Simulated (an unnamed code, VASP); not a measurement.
## SiO2: VASP beside the unnamed code

```
CELL_PARAMETERS angstrom
5.02630 0.00000 0.00000
0.00000 5.02630 0.00000
0.00000 0.00000 7.37174
ATOMIC_POSITIONS crystal
Si 0.00000 0.00000 0.00000
Si 0.50000 0.50000 0.50000
Si 0.00000 0.50000 0.25000
Si 0.50000 0.00000 0.75000
O 0.09248 0.25000 0.12500
O 0.59248 0.75000 0.62500
O 0.25000 0.59248 0.37500
O 0.75000 0.09248 0.87500
O 0.75000 0.40752 0.37500
O 0.25000 0.90752 0.87500
O 0.90752 0.75000 0.12500
O 0.40752 0.25000 0.62500
```

Alike in both runs: task relaxation of cell and atoms; functional PBE; k mesh 4 × 4 × 4; occupations gaussian, width 0.02 eV; no spin polarisation.

```csv
,VASP,unnamed code
version,VASP 6.6.1,unnamed code
potentials or method,"VASP PAW PBE potentials, release 64 (Si, O)","scalar-relativistic, plane waves, PAW"
plane-wave cutoff (eV),600,420
valence electrons in the cell,64,64
```

|  | VASP | unnamed code | unnamed code less VASP |
| --- | --- | --- | --- |
| gap on the k mesh at the Fermi level, each at its own relaxed structure (eV) | 5.74 | 5.74 | 0.000 |
| relaxed volume (Å³/atom) | 15.52 | 15.52 | 0.000 |
| relaxed length of the cell vector where the two differ most in proportion (Å) | 5.026 | 5.026 | 0.0000 |

Noted on VASP's run: the relaxation stopped at its first step, so nothing moved.

Run times:

- unnamed code: 12 s of wall time on 2 threads of an Intel Xeon at 2.6 GHz (Ice Lake), started by `dft run input.yaml --threads 2 --pin off --max-ram 5120MiB --backend cpu --events-out ev --progress --plain --runs-dir out`.

Each time is that of a single run on a shared host, so it is rough. The unnamed code's time covers its whole relaxation, of 2 steps. The unnamed code was a development build. These times show the scale of the cost.
